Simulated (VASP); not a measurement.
Input of a VASP 6.6.1 run:

Contents of INCAR:

```
SYSTEM = Co
ALGO = Normal
EDIFF = 1E-6
ENCUT = 600
GGA = RP
GGA_COMPAT = .False.
ISIF = 2
ISMEAR = -1
LASPH = .True.
LCHARG = .False.
LREAL = .False.
LWAVE = .False.
NBANDS = 10
NELM = 120
PREC = Accurate
SIGMA = 0.1
```

KPOINTS

```
k-points
0
Gamma
  17 17 17
  0 0 0
```

Contents of POSCAR:

```
Co
1.0
    0.0000000000      1.6950098232      1.6950098232
    1.6950098232      0.0000000000      1.6950098232
    1.6950098232      1.6950098232      0.0000000000
Co
1
Direct
    0.0000000000      0.0000000000      0.0000000000
```

Potentials or basis: VASP PAW PBE potentials, release 64 (Co).

Run with:

```sh
$ cat potpaw_PBE.64/Co/POTCAR > POTCAR
$ mpirun -np 1 vasp_std > vasp.out
```

Q: What does it give for the pressure?

A: 22.4 GPa.

Caveat: the PAW data sets were made with another functional, which shifts forces and pressure a little; the run has no spin polarisation. Spin polarisation is off, so any magnetic state and its effect on volume and gap are missing.

Cost: the RPBE single point behind this needed 21 s on one MPI rank of Intel Xeon 8259CL. The host was shared with other jobs.
